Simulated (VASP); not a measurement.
# SiMo3 (P4_2/mmc) in VASP: further runs

SiMo3 is run at these levels: PBE; tasks: single point.

Everything below comes from runs of VASP 6.6.1. Logs are shortened: lines on timing, memory, paths and dates and some standing lists are left out, and cuts for length are marked.

## 1. The cell of the first run

Symmetry: P4_2/mmc, No. 131, tetragonal system. The conventional cell has a = 5.164 Å, b = 5.164 Å, c = 4.906 Å, α = 90.00°, β = 90.00°, γ = 90.00°. Within 3.7 Å of Si (site symmetry mmm) lie 12 Mo at 2.77 to 2.89 Å. Within 3.4 Å of Mo (site symmetry m2m) lie 10 Mo at 2.58 to 3.14 Å and 4 Si at 2.77 to 2.89 Å. Within 3.2 Å of Mo (site symmetry -4m2) lie 10 Mo at 2.45 to 3.14 Å and 4 Si at 2.86 Å.

## 2. Single point, PBE (strain +0.0525 x Voigt [1, 1, 0, 0, 0, 0])

The input, INCAR:

```
PREC = Accurate
ENCUT = 520
EDIFF = 1E-6
ISMEAR = 0
SIGMA = 0.15
LREAL = False
LASPH = True
NELM = 60
ALGO = Fast
ISIF = 2
LWAVE = False
LCHARG = True
GGA = PE
LELF = True
LVHAR = True
NBANDS = 56
```

The input, KPOINTS:

```
regular mesh
0
Gamma
  8 8 8
```

The input, POSCAR:

```
SiMo3
1.0
    5.1640423269      0.0000000000      0.0000000000
    0.0000000000      5.1640423269      0.0000000000
    0.0000000000      0.0000000000      4.9064535172
Si Mo
2 6
Direct
    0.0000000000      0.0000000000      0.0000000000
    0.5000000000      0.5000000000      0.5000000000
    0.2500000000      0.0000000000      0.5000000000
    0.5000000000      0.7500000000      0.0000000000
    0.7500000000      0.0000000000      0.5000000000
    0.5000000000      0.2500000000      0.0000000000
    0.0000000000      0.5000000000      0.7500000000
    0.0000000000      0.5000000000      0.2500000000
```

Potentials or basis: VASP PAW PBE potentials, release 64 (Si, Mo_sv).

Command:

```sh
$ cat potpaw_PBE.64/Si/POTCAR potpaw_PBE.64/Mo_sv/POTCAR > POTCAR
$ mpirun -np 1 vasp_std > vasp.out
```

OUTCAR:

```text
PREC = Accurate
   ENCUT = 520
   EDIFF = 1E-6
   ISMEAR = 0
   LREAL = False
   LASPH = True
   NELM = 60
   ISIF = 2
   GGA = PE

 ion  position               nearest neighbor table
   1  0.000  0.000  0.000-   3 2.77   5 2.77   3 2.77   5 2.77   7 2.86   8 2.86   7 2.86   8 2.86
                             4 2.89   6 2.89   4 2.89   6 2.89
   2  0.500  0.500  0.500-   4 2.77   6 2.77   4 2.77   6 2.77   7 2.86   8 2.86   7 2.86   8 2.86
                             3 2.89   5 2.89   5 2.89   3 2.89
   3  0.250  0.000  0.500-   5 2.58   5 2.58   1 2.77   1 2.77   2 2.89   2 2.89   4 3.06   6 3.06
                             6 3.06   4 3.06   8 3.14   7 3.14   8 3.14   7 3.14
   4  0.500  0.750  0.000-   6 2.58   6 2.58   2 2.77   2 2.77   1 2.89   1 2.89   3 3.06   5 3.06
                             3 3.06   5 3.06   8 3.14   7 3.14   7 3.14   8 3.14
   5  0.750  0.000  0.500-   3 2.58   3 2.58   1 2.77   1 2.77   2 2.89   2 2.89   4 3.06   6 3.06
                             6 3.06   4 3.06   8 3.14   7 3.14   8 3.14   7 3.14
   6  0.500  0.250  0.000-   4 2.58   4 2.58   2 2.77   2 2.77   1 2.89   1 2.89   3 3.06   5 3.06
                             5 3.06   3 3.06   8 3.14   7 3.14   7 3.14   8 3.14
   7  0.000  0.500  0.750-   8 2.45   8 2.45   1 2.86   2 2.86   1 2.86   2 2.86   3 3.14   4 3.14
                             5 3.14   3 3.14   5 3.14   6 3.14   4 3.14   6 3.14
   8  0.000  0.500  0.250-   7 2.45   7 2.45   1 2.86   2 2.86   1 2.86   2 2.86   3 3.14   4 3.14
                             5 3.14   3 3.14   5 3.14   6 3.14   4 3.14   6 3.14

  LATTYP: Found a simple tetragonal cell.
 ALAT       =     5.1640423269
 C/A-ratio  =     0.9501187648

  Lattice vectors:

 A1 = (   5.1640423269,   0.0000000000,   0.0000000000)
 A2 = (   0.0000000000,   5.1640423269,   0.0000000000)
 A3 = (   0.0000000000,   0.0000000000,   4.9064535172)

Analysis of symmetry for initial positions (statically):
=====================================================================
 Subroutine PRICEL returns:
 Original cell was already a primitive cell.

 Routine SETGRP: Setting up the symmetry group for a
 simple tetragonal supercell.

 Subroutine GETGRP returns: Found 16 space group operations
 (whereof  8 operations were pure point group operations)
 out of a pool of 16 trial point group operations.

The static configuration has the point symmetry D_2h.
 The point group associated with its full space group is D_4h.

Analysis of symmetry for dynamics (positions and initial velocities):
=====================================================================
 Subroutine PRICEL returns:
 Original cell was already a primitive cell.

 Routine SETGRP: Setting up the symmetry group for a
 simple tetragonal supercell.

 Subroutine GETGRP returns: Found 16 space group operations
 (whereof  8 operations were pure point group operations)
 out of a pool of 16 trial point group operations.

The dynamic configuration has the point symmetry D_2h.
 The point group associated with its full space group is D_4h.

 Subroutine INISYM returns: Found 16 space group operations
 (whereof  8 operations are pure point group operations),
 and found     1 'primitive' translations

----------------------------------------------------------------------------------------

                                     Primitive cell

  volume of cell :     130.8420

  direct lattice vectors                    reciprocal lattice vectors
     5.164042327  0.000000000  0.000000000     0.193646747  0.000000000  0.000000000
     0.000000000  5.164042327  0.000000000     0.000000000  0.193646747  0.000000000
     0.000000000  0.000000000  4.906453517     0.000000000  0.000000000  0.203813202

  length of vectors
     5.164042327  5.164042327  4.906453517     0.193646747  0.193646747  0.203813202

  position of ions in fractional coordinates (direct lattice)
     0.000000000  0.000000000  0.000000000
     0.500000000  0.500000000  0.500000000
     0.250000000  0.000000000  0.500000000
     0.500000000  0.750000000  0.000000000
     0.750000000  0.000000000  0.500000000
     0.500000000  0.250000000  0.000000000
     0.000000000  0.500000000  0.750000000
     0.000000000  0.500000000  0.250000000

  ion indices of the primitive-cell ions
   primitive index   ion index
                 1           1
                 2           2
                 3           3
                 4           4
                 5           5
                 6           6
                 7           7
                 8           8

----------------------------------------------------------------------------------------

 KPOINTS: regular mesh

Automatic generation of k-mesh.
 Grid dimensions read from file:
 generate k-points for:    8    8    8

 Generating k-lattice:

  Cartesian coordinates                     Fractional coordinates (reciprocal lattice)
     0.024205843  0.000000000  0.000000000     0.125000000  0.000000000  0.000000000
     0.000000000  0.024205843  0.000000000     0.000000000  0.125000000  0.000000000
     0.000000000  0.000000000  0.025476650     0.000000000  0.000000000  0.125000000

  Length of vectors
     0.024205843  0.024205843  0.025476650

  Shift w.r.t. Gamma in fractional coordinates (k-lattice)
     0.000000000  0.000000000  0.000000000

 Subroutine IBZKPT returns following result:
 ===========================================

 Found     75 irreducible k-points:

 Following reciprocal coordinates:
            Coordinates               Weight
  0.000000  0.000000  0.000000      1.000000
  0.125000  0.000000  0.000000      4.000000
  0.250000  0.000000  0.000000      4.000000
  0.375000  0.000000  0.000000      4.000000
  0.500000  0.000000  0.000000      2.000000
  0.125000  0.125000  0.000000      4.000000
[... 16 lines left out ...]
  0.375000  0.125000  0.125000     16.000000
  0.500000  0.125000  0.125000      8.000000
 [... further k-points ...]
   k-points           NKPTS =     75   k-points in BZ     NKDIM =     75   number of bands    NBANDS=     56
   number of dos      NEDOS =    301   number of ions     NIONS =      8
   total plane-waves  NPLWV =  57600
   dimension x,y,z NGX =    40 NGY =   40 NGZ =   36
   dimension x,y,z NGXF=    80 NGYF=   80 NGZF=   72
   ions per type =               2   6
   NGX,Y,Z   is equivalent  to a cutoff of  12.88, 12.88, 12.20 a.u.
   NGXF,Y,Z  is equivalent  to a cutoff of  25.75, 25.75, 24.40 a.u.
 SYSTEM =  unknown system
   PREC   = accura    normal or accurate (medium, high low for compatibility)
   ISTART =      0    job   : 0-new  1-cont  2-samecut
   ICHARG =      2    charge: 1-file 2-atom 10-const
   ISPIN  =      1    spin polarized calculation?
   LNONCOLLINEAR =      F non collinear calculations
   LSORBIT =      F    spin-orbit coupling
   LASPH  =      T    aspherical Exc in radial PAW
   ENCUT  =  520.0 eV  38.22 Ry    6.18 a.u.   9.60  9.60  9.12*2*pi/ulx,y,z
   NELM   =     60;   NELMIN=  2; NELMDL= -5     # of ELM steps
   EDIFF  = 0.1E-05   stopping-criterion for ELM
   LREAL  =      F    real-space projection
   EDIFFG = 0.1E-04   stopping-criterion for IOM
   NSW    =      0    number of steps for IOM
   IBRION =     -1    ionic relax: 0-MD 1-quasi-New 2-CG
   NFREE  =      0    steps in history (QN), initial steepest desc. (CG)
   ISIF   =      2    stress and relaxation
   ISYM   =      2    0-nonsym 1-usesym 2-fastsym
   POTIM  = 0.5000    time-step for ionic-motion
   TEBEG  =    0.0;   TEEND  =   0.0 temperature during run
   PSTRESS=    0.0 pullay stress
   NELECT =      92.0000    total number of electrons
   NUPDOWN=      -1.0000    fix difference up-down
   EMIN   =  10.00;   EMAX   =-10.00  energy-range for DOS
   EFERMI =   0.00;   METHOD = LEGACY
   ISMEAR =     0;   SIGMA  =   0.15  broadening in eV -4-tet -1-fermi 0-gaus
   EFERMI_NEDOS =   21; number of points for ismear=-14 and -15
   IALGO  =     68    algorithm
   IMIX   =      4    mixing-type and parameters
     AMIX     =   0.40;   BMIX     =  1.00
     AMIX_MAG =   1.60;   BMIX_MAG =  1.00
  volume/ion in A,a.u.               =      16.36       110.37
  Fermi-wavevector in a.u.,A,eV,Ry     =   1.455755  2.750978 28.833782  2.119223
  Thomas-Fermi vector in A             =   2.572753
   LORBIT       =      0    0 simple, 1 ext, 2 COOP (PROOUT), +10 PAW based schemes
   GGA     = PE    functional components
   LHFCALC =     F    Hartree Fock is set to
   AEXX    =    0.0000 exact exchange contribution
   IVDW    =     0    specifies the selected vdW correction
   LEPSILON=     F    determine dielectric tensor
   LRPA    =     F    only Hartree local field effects (RPA)
 non-spin polarized calculation
 RMM-DIIS sequential band-by-band and
 Gauss-broadening in eV      SIGMA  =   0.15
  energy-cutoff  :      520.00
  volume of cell :      130.84
 maximum number of plane-waves:      3567
 NGX is ok and might be reduce to    40

 number of electron      91.9999969 magnetization

 Free energy of the ion-electron system (eV)
  ---------------------------------------------------
  ext. energy  EPLUGINS =         0.00000000
  ---------------------------------------------------
  free energy    TOTEN  =       -77.99471749 eV

  energy without entropy =      -77.94067778  energy(sigma->0) =      -77.96769764

 E-fermi :  11.0473     XC(G=0): -12.5141

 val. band max:       11.0433262718   @ k =   0.3750   0.3750   0.1250
 cond. band min:      11.0510501667   @ k =   0.2500   0.1250   0.1250
 fundamental gap:      0.0077238950
 Fermi energy:        11.0472856659

 k-point     1 :       0.0000    0.0000    0.0000
  band No.  band energies     occupation
      1     -50.2421      2.00000
      2     -50.1535      2.00000
      3     -50.1072      2.00000
      4     -49.9303      2.00000
      5     -49.9303      2.00000
      6     -49.8808      2.00000
[... 1405 lines left out ...]
     55      13.1872      0.00000
     56      13.5539      0.00000

 [... further k-points ...]

------------------------ aborting loop because EDIFF is reached ----------------------------------------

  FORCE on cell =-STRESS in cart. coord.  units (eV):
  Direction    XX          YY          ZZ          XY          YZ          ZX
  --------------------------------------------------------------------------------------
  -------------------------------------------------------------------------------------
  Total      -19.1751057    -19.1751057     -9.1946894     -0.0000000      0.0000000      0.0000000
  in kB     -234.8016120   -234.8016120   -112.5901433     -0.0000000      0.0000000      0.0000000
  external PRESSURE =    -194.0644558 kB  Pullay stress =       0.0000000 kB

 VOLUME and BASIS-vectors are now :
 -----------------------------------------------------------------------------
  energy-cutoff  :      520.00
  volume of cell :      130.84
      direct lattice vectors                 reciprocal lattice vectors
     5.164042327  0.000000000  0.000000000     0.193646747  0.000000000  0.000000000
     0.000000000  5.164042327  0.000000000     0.000000000  0.193646747  0.000000000
     0.000000000  0.000000000  4.906453517     0.000000000  0.000000000  0.203813202

 POSITION                                       TOTAL-FORCE (eV/Angst)
 -----------------------------------------------------------------------------------
      0.00000      0.00000      0.00000        -0.000000      0.000000      0.000000
      2.58202      2.58202      2.45323        -0.000000      0.000000      0.000000
      1.29101      0.00000      2.45323        -0.074675      0.000000      0.000000
      2.58202      3.87303      0.00000        -0.000000     -0.074675     -0.000000
      3.87303      0.00000      2.45323         0.074675      0.000000      0.000000
      2.58202      1.29101      0.00000        -0.000000      0.074675      0.000000
      0.00000      2.58202      3.67984        -0.000000      0.000000      0.000000
      0.00000      2.58202      1.22661        -0.000000      0.000000      0.000000
 -----------------------------------------------------------------------------------
    total drift:                                0.000000     -0.000000      0.000000

  FREE ENERGIE OF THE ION-ELECTRON SYSTEM (eV)
  ---------------------------------------------------
  free  energy   TOTEN  =       -77.9947174944 eV

  energy  without entropy=      -77.9406777778  energy(sigma->0) =      -77.96769764
```

It took 5.2 min on 1 thread of AMD EPYC 9R45 (Zen 5), shared host; peak memory 0.47 GiB.

Results:

```
Free energy            : -77.9947 eV
Pressure               : -19.4 GPa
Largest force          : 0.075 eV/Å
Band gap on the k mesh : zero (bands 46 and 47 overlap by 1.91 eV)
```

Forces on the atoms (eV/Å):
```
Si   0.000  0.000  0.000
Si   0.000  0.000  0.000
Mo  -0.075  0.000  0.000
Mo   0.000 -0.075  0.000
Mo   0.075  0.000  0.000
Mo   0.000  0.075  0.000
Mo   0.000  0.000  0.000
Mo   0.000  0.000  0.000
```

Levels at points of the mesh, in eV from the Fermi level:
| k point | band 44 | band 45 | band 46 | band 47 | band 48 | band 49 |
| --- | --- | --- | --- | --- | --- | --- |
| (0.00, 0.00, 0.00) | -1.28 | 1.00 | 1.00 | 1.18 | 1.35 | 1.86 |
| (0.50, 0.00, 0.00) | -1.61 | 0.04 | 0.29 | 0.85 | 0.92 | 1.18 |
| (0.50, 0.50, 0.00) | -0.88 | -0.77 | -0.48 | -0.39 | -0.26 | -0.08 |
| (0.00, 0.00, 0.50) | -1.45 | 0.12 | 0.12 | 0.75 | 0.75 | 1.10 |
| (0.50, 0.00, 0.50) | -0.91 | -0.81 | -0.67 | -0.62 | -0.38 | -0.17 |
| (0.50, 0.50, 0.50) | -1.32 | -1.20 | -1.20 | -0.89 | -0.89 | 1.00 |

Caveat: the cell differs from its parent crystal (strain +0.0525 x Voigt [1, 1, 0, 0, 0, 0]); the stress differs along the axes, from -23 to -11 GPa.

(Part 1 of 2 ends here.)
